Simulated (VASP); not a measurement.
# AlP (F-43m) in VASP: single point with PBE-based screened hybrid with 25 % exact exchange

Aim: the single point of AlP with PBE-based screened hybrid with 25 % exact exchange.

Program: VASP 6.6.1. These are calculated values, not measurements. Logs are shortened: lines on timing, memory, paths and dates and some standing lists are left out, and cuts for length are marked.

## (1) The cell of the first run

The structure is cubic, space group F-43m (No. 216). Conventional cell: a = 5.711 Å, b = 5.711 Å, c = 5.711 Å, α = 90.00°, β = 90.00°, γ = 90.00°. P (site symmetry -43m) has 4 Al at 2.47 Å within 3.3 Å. Al (site symmetry -43m) has 4 P at 2.47 Å within 3.3 Å.

## (2) Single point, PBE-based screened hybrid with 25 % exact exchange (23.28 Å³/atom)

Contents of POSCAR:

```
AlP
1.0
    0.0000000000      2.8554778772      2.8554778772
    2.8554778772      0.0000000000      2.8554778772
    2.8554778772      2.8554778772      0.0000000000
P Al
1 1
Direct
    0.7500000000      0.7500000000      0.7500000000
    0.0000000000      0.0000000000      0.0000000000
```

Contents of INCAR.step1:

```
PREC     = Accurate       # precision mode
ENCUT    = 400            # plane-wave cutoff, eV
EDIFF    = 1E-5           # SCF threshold, eV
ISMEAR   = 0              # smearing method
SIGMA    = 0.02           # smearing width, eV
LREAL    = F              # projectors in reciprocal space
LASPH    = T              # aspherical terms in the spheres
NELM     = 120            # most SCF steps
ALGO     = Normal         # electronic algorithm
ISIF     = 2              # what is computed and relaxed
LWAVE    = T              # write WAVECAR
NBANDS   = 11             # bands
GGA      = PE             # functional
GGA_COMPAT= F
```

Contents of INCAR.step2:

```
PREC     = Accurate       # precision mode
ENCUT    = 400            # plane-wave cutoff, eV
EDIFF    = 1E-6           # SCF threshold, eV
ISMEAR   = 0              # smearing method
SIGMA    = 0.02           # smearing width, eV
LREAL    = F              # projectors in reciprocal space
LASPH    = T              # aspherical terms in the spheres
NELM     = 120            # most SCF steps
ALGO     = Normal         # electronic algorithm
ISIF     = 2              # what is computed and relaxed
LWAVE    = F              # write WAVECAR
LCHARG   = T              # write CHGCAR
GGA      = PE             # functional
LHFCALC  = T              # exact exchange
AEXX     = 0.25           # exact-exchange fraction
HFSCREEN = 0.3            # screening, 1/A
PRECFOCK = Normal       
LELF     = T              # ELF
LVHAR    = T            
NBANDS   = 11             # bands
ISTART   = 1            
GGA_COMPAT= F
```

Contents of KPOINTS:

```
regular mesh
0
Gamma
  5 5 5
```

Potentials or basis: VASP PAW PBE potentials, release 64 (P, Al).

Started as:

```bash
cat potpaw_PBE.64/P/POTCAR potpaw_PBE.64/Al/POTCAR > POTCAR
cp INCAR.step1 INCAR
mpirun -np 1 vasp_std > vasp.out
cp INCAR.step2 INCAR
mpirun -np 1 vasp_std > vasp.out
```

OUTCAR:

```text
PREC = Accurate
   ENCUT = 400
   EDIFF = 1E-6
   ISMEAR = 0
   LREAL = F
   LASPH = T
   NELM = 120
   ISIF = 2
   GGA = PE
   LHFCALC = T
   AEXX = 0.25
   HFSCREEN = 0.3
   PRECFOCK = Normal
   ISTART = 1

 ion  position               nearest neighbor table
   1  0.750  0.750  0.750-   2 2.47   2 2.47   2 2.47   2 2.47
   2  0.000  0.000  0.000-   1 2.47   1 2.47   1 2.47   1 2.47

  LATTYP: Found a face centered cubic cell.
 ALAT       =     5.7109557544

  Lattice vectors:

 A1 = (   0.0000000000,   2.8554778772,   2.8554778772)
 A2 = (   2.8554778772,   0.0000000000,   2.8554778772)
 A3 = (   2.8554778772,   2.8554778772,   0.0000000000)

Analysis of symmetry for initial positions (statically):
=====================================================================
 Subroutine PRICEL returns:
 Original cell was already a primitive cell.

 Routine SETGRP: Setting up the symmetry group for a
 face centered cubic supercell.

 Subroutine GETGRP returns: Found 24 space group operations
 (whereof 24 operations were pure point group operations)
 out of a pool of 48 trial point group operations.

The static configuration has the point symmetry T_d .

Analysis of symmetry for dynamics (positions and initial velocities):
=====================================================================
 Subroutine PRICEL returns:
 Original cell was already a primitive cell.

 Routine SETGRP: Setting up the symmetry group for a
 face centered cubic supercell.

 Subroutine GETGRP returns: Found 24 space group operations
 (whereof 24 operations were pure point group operations)
 out of a pool of 48 trial point group operations.

The dynamic configuration has the point symmetry T_d .

 Subroutine INISYM returns: Found 24 space group operations
 (whereof 24 operations are pure point group operations),
 and found     1 'primitive' translations

----------------------------------------------------------------------------------------

                                     Primitive cell

  volume of cell :      46.5657

  direct lattice vectors                    reciprocal lattice vectors
     0.000000000  2.855477877  2.855477877    -0.175102039  0.175102039  0.175102039
     2.855477877  0.000000000  2.855477877     0.175102039 -0.175102039  0.175102039
     2.855477877  2.855477877  0.000000000     0.175102039  0.175102039 -0.175102039

  length of vectors
     4.038255541  4.038255541  4.038255541     0.303285629  0.303285629  0.303285629

  position of ions in fractional coordinates (direct lattice)
     0.750000000  0.750000000  0.750000000
     0.000000000  0.000000000  0.000000000

  ion indices of the primitive-cell ions
   primitive index   ion index
                 1           1
                 2           2

----------------------------------------------------------------------------------------

 KPOINTS: regular mesh

Automatic generation of k-mesh.
 Grid dimensions read from file:
 generate k-points for:    5    5    5

 Generating k-lattice:

  Cartesian coordinates                     Fractional coordinates (reciprocal lattice)
    -0.035020408  0.035020408  0.035020408     0.200000000  0.000000000  0.000000000
     0.035020408 -0.035020408  0.035020408     0.000000000  0.200000000  0.000000000
     0.035020408  0.035020408 -0.035020408     0.000000000  0.000000000  0.200000000

  Length of vectors
     0.060657126  0.060657126  0.060657126

  Shift w.r.t. Gamma in fractional coordinates (k-lattice)
     0.000000000  0.000000000  0.000000000

 Subroutine IBZKPT returns following result:
 ===========================================

 Found     10 irreducible k-points:

 Following reciprocal coordinates:
            Coordinates               Weight
  0.000000  0.000000  0.000000      1.000000
  0.200000  0.000000  0.000000      8.000000
  0.400000  0.000000  0.000000      8.000000
  0.200000  0.200000  0.000000      6.000000
  0.400000  0.200000  0.000000     24.000000
 -0.400000  0.200000  0.000000     24.000000
 -0.200000  0.200000  0.000000     12.000000
  0.400000  0.400000  0.000000      6.000000
 -0.400000  0.400000  0.000000     12.000000
 -0.400000  0.400000  0.200000     24.000000
   k-points           NKPTS =     10   k-points in BZ     NKDIM =    125   number of bands    NBANDS=     11
   number of dos      NEDOS =    301   number of ions     NIONS =      2
   total plane-waves  NPLWV =  21952
   dimension x,y,z NGX =    28 NGY =   28 NGZ =   28
   dimension x,y,z NGXF=    56 NGYF=   56 NGZF=   56
   ions per type =               1   1
   NGX,Y,Z   is equivalent  to a cutoff of  11.53, 11.53, 11.53 a.u.
   NGXF,Y,Z  is equivalent  to a cutoff of  23.05, 23.05, 23.05 a.u.
 SYSTEM =  unknown system
   PREC   = accura    normal or accurate (medium, high low for compatibility)
   ISTART =      1    job   : 0-new  1-cont  2-samecut
   ICHARG =      0    charge: 1-file 2-atom 10-const
   ISPIN  =      1    spin polarized calculation?
   LNONCOLLINEAR =      F non collinear calculations
   LSORBIT =      F    spin-orbit coupling
   LASPH  =      T    aspherical Exc in radial PAW
   ENCUT  =  400.0 eV  29.40 Ry    5.42 a.u.   6.59  6.59  6.59*2*pi/ulx,y,z
   NELM   =    120;   NELMIN=  2; NELMDL=  0     # of ELM steps
   EDIFF  = 0.1E-05   stopping-criterion for ELM
   LREAL  =      F    real-space projection
   EDIFFG = 0.1E-04   stopping-criterion for IOM
   NSW    =      0    number of steps for IOM
   IBRION =     -1    ionic relax: 0-MD 1-quasi-New 2-CG
   NFREE  =      0    steps in history (QN), initial steepest desc. (CG)
   ISIF   =      2    stress and relaxation
   ISYM   =      3    0-nonsym 1-usesym 2-fastsym
   POTIM  = 0.5000    time-step for ionic-motion
   TEBEG  =    0.0;   TEEND  =   0.0 temperature during run
   PSTRESS=    0.0 pullay stress
   NELECT =       8.0000    total number of electrons
   NUPDOWN=      -1.0000    fix difference up-down
   EMIN   =  10.00;   EMAX   =-10.00  energy-range for DOS
   EFERMI =   0.00;   METHOD = LEGACY
   ISMEAR =     0;   SIGMA  =   0.02  broadening in eV -4-tet -1-fermi 0-gaus
   EFERMI_NEDOS =   21; number of points for ismear=-14 and -15
   IALGO  =     38    algorithm
   IMIX   =      1    mixing-type and parameters
     AMIX     =   0.40;   BMIX     =  1.00
     AMIX_MAG =   1.60;   BMIX_MAG =  1.00
  volume/ion in A,a.u.               =      23.28       157.12
  Fermi-wavevector in a.u.,A,eV,Ry     =   0.910087  1.719814 11.269128  0.828258
  Thomas-Fermi vector in A             =   2.034207
   LORBIT       =      0    0 simple, 1 ext, 2 COOP (PROOUT), +10 PAW based schemes
   GGA     = PE    functional components
   LHFCALC =     T    Hartree Fock is set to
   PRECFOCK=normal    Normal, Fast or Accurate (Low or Medium for compatibility)
   ENCUT4O =  -1.0   cutoff for four orbital integrals eV
   NKREDX  =     1    reduce k-point grid by
   NKREDY  =     1    reduce k-point grid by
   NKREDZ  =     1    reduce k-point grid by
   AEXX    =    0.2500 exact exchange contribution
   HFSCREEN=    0.3000 screening length (either q_TF or 0.3 A-1)
   HFSCREENC=   0.3000 screening length for correlation (either q_TF or 0.3 A-1)
   ENCUTFOCK=  -1.0 apply spherical cutoff to Coloumb kernel
   IVDW    =     0    specifies the selected vdW correction
   LEPSILON=     F    determine dielectric tensor
   LRPA    =     F    only Hartree local field effects (RPA)
 non-spin polarized calculation
 Gauss-broadening in eV      SIGMA  =   0.02
  energy-cutoff  :      400.00
  volume of cell :       46.57
 maximum number of plane-waves:       872
 NGX is ok and might be reduce to    28
  NGX = 20; NGY = 20; NGZ = 20

 number of electron       7.9999999 magnetization

 Free energy of the ion-electron system (eV)
  ---------------------------------------------------
  ext. energy  EPLUGINS =         0.00000000
  ---------------------------------------------------
  free energy    TOTEN  =       -11.49505548 eV

  energy without entropy =      -11.49505548  energy(sigma->0) =      -11.49505548

 E-fermi :   3.1970     XC(G=0):  -7.4139

 val. band max:        3.0669499244   @ k =   0.0000   0.0000   0.0000
 cond. band min:       5.5873900913   @ k =   0.4000   0.4000   0.0000
 fundamental gap:      2.5204401669
 Fermi energy:         3.1970487534

 k-point     1 :       0.0000    0.0000    0.0000
  band No.  band energies     occupation
      1      -8.8229      2.00000
      2       3.0669      2.00000
      3       3.0669      2.00000
      4       3.0669      2.00000
      5       5.9113      0.00000
      6       8.1251      0.00000
      7       8.1251      0.00000
      8       8.1251      0.00000
      9      12.6376      0.00000
     10      12.6376      0.00000
     11      13.2579      0.00000

 k-point     2 :       0.2000    0.0000    0.0000
  band No.  band energies     occupation
      1      -8.4186      2.00000
      2       0.6558      2.00000
      3       2.7599      2.00000
      4       2.7599      2.00000
      5       6.5985      0.00000
      6       8.6426      0.00000
      7       8.6426      0.00000
      8       9.2559      0.00000
      9      11.9569      0.00000
     10      11.9569      0.00000
     11      13.9747      0.00000

 k-point     3 :       0.4000    0.0000    0.0000
  band No.  band energies     occupation
      1      -7.5199      2.00000
      2      -1.9056      2.00000
      3       2.3766      2.00000
      4       2.3766      2.00000
      5       6.0670      0.00000
      6       8.5988      0.00000
      7       8.5988      0.00000
      8      11.5846      0.00000
      9      13.7248      0.00000
     10      13.7248      0.00000
     11      13.9354      0.00000

 k-point     4 :       0.2000    0.2000    0.0000
  band No.  band energies     occupation
      1      -8.2809      2.00000
      2       0.7672      2.00000
      3       2.1717      2.00000
      4       2.1717      2.00000
      5       6.8817      0.00000
      6       7.7396      0.00000
      7       9.7739      0.00000
      8       9.7739      0.00000
      9      10.6704      0.00000
     10      13.3629      0.00000
     11      15.6029      0.00000

 k-point     5 :       0.4000    0.2000    0.0000
  band No.  band energies     occupation
      1      -7.5092      2.00000
      2      -1.2225      2.00000
      3       1.3239      2.00000
      4       1.7704      2.00000
      5       6.7001      0.00000
      6       8.4195      0.00000
      7       9.5332      0.00000
      8      10.2478      0.00000
      9      13.4211      0.00000
     10      14.7904      0.00000
     11      15.5531      0.00000

 k-point     6 :      -0.4000    0.2000    0.0000
  band No.  band energies     occupation
      1      -7.0882      2.00000
      2      -2.0347      2.00000
      3       0.6390      2.00000
      4       1.9751      2.00000
      5       6.8732      0.00000
      6       8.8411      0.00000
      7       9.7224      0.00000
      8      11.3712      0.00000
      9      13.1193      0.00000
     10      13.2300      0.00000
     11      15.8793      0.00000

 k-point     7 :      -0.2000    0.2000    0.0000
  band No.  band energies     occupation
      1      -7.8220      2.00000
      2      -0.6315      2.00000
      3       1.1060      2.00000
      4       2.5847      2.00000
      5       7.5006      0.00000
      6       8.8140      0.00000
      7       9.1661      0.00000
      8       9.5664      0.00000
      9      11.0673      0.00000
     10      14.3846      0.00000
     11      15.7169      0.00000

 k-point     8 :       0.4000    0.4000    0.0000
  band No.  band energies     occupation
      1      -7.0304      2.00000
      2      -1.7716      2.00000
      3       1.2047      2.00000
      4       1.2047      2.00000
      5       5.5874      0.00000
      6       6.3666      0.00000
      7      12.8914      0.00000
      8      12.8914      0.00000
      9      13.6967      0.00000
     10      15.4704      0.00000
     11      16.9696      0.00000

 k-point     9 :      -0.4000    0.4000    0.0000
  band No.  band energies     occupation
      1      -6.7177      2.00000
      2      -2.0811      2.00000
      3       0.1468      2.00000
      4       1.3003      2.00000
      5       5.9583      0.00000
      6       7.8177      0.00000
      7      12.4241      0.00000
      8      12.5751      0.00000
      9      12.8430      0.00000
     10      14.0066      0.00000
     11      17.4837      0.00000

 k-point    10 :      -0.4000    0.4000    0.2000
  band No.  band energies     occupation
      1      -6.8817      2.00000
      2      -1.8130      2.00000
      3       0.2066      2.00000
      4       1.0722      2.00000
      5       7.6427      0.00000
      6       8.5427      0.00000
      7       9.1483      0.00000
      8      12.0703      0.00000
      9      12.8466      0.00000
     10      14.5280      0.00000
     11      17.3289      0.00000

------------------------ aborting loop because EDIFF is reached ----------------------------------------

  FORCE on cell =-STRESS in cart. coord.  units (eV):
  Direction    XX          YY          ZZ          XY          YZ          ZX
  --------------------------------------------------------------------------------------
  -------------------------------------------------------------------------------------
  Total       -2.5455814     -2.5455814     -2.5455814      0.0000000      0.0000000      0.0000000
  in kB      -87.5852909    -87.5852909    -87.5852909      0.0000000      0.0000000      0.0000000
  external PRESSURE =     -87.5852909 kB  Pullay stress =       0.0000000 kB

 VOLUME and BASIS-vectors are now :
 -----------------------------------------------------------------------------
  energy-cutoff  :      400.00
  volume of cell :       46.57
      direct lattice vectors                 reciprocal lattice vectors
     0.000000000  2.855477877  2.855477877    -0.175102039  0.175102039  0.175102039
     2.855477877  0.000000000  2.855477877     0.175102039 -0.175102039  0.175102039
     2.855477877  2.855477877  0.000000000     0.175102039  0.175102039 -0.175102039

 POSITION                                       TOTAL-FORCE (eV/Angst)
 -----------------------------------------------------------------------------------
      4.28322      4.28322      4.28322        -0.000000     -0.000000     -0.000000
      0.00000      0.00000      0.00000         0.000000      0.000000      0.000000
 -----------------------------------------------------------------------------------
    total drift:                               -0.000000      0.000000     -0.000000

  FREE ENERGIE OF THE ION-ELECTRON SYSTEM (eV)
  ---------------------------------------------------
  free  energy   TOTEN  =       -11.4950554769 eV

  energy  without entropy=      -11.4950554769  energy(sigma->0) =      -11.49505548
```

Wall time 5.7 min (1 thread of Intel Xeon 8259CL, shared host); peak memory 0.25 GiB.

What came out:

```
Free energy            : -11.4951 eV
Pressure               : -8.8 GPa
Band gap on the k mesh : 2.52 eV (least direct gap 2.84 eV)
```

Caveat: the cell stands under tension; the PAW data sets were made with another functional, which shifts forces and pressure a little; an odd mesh through Γ misses points on the zone boundary, where band edges can lie.
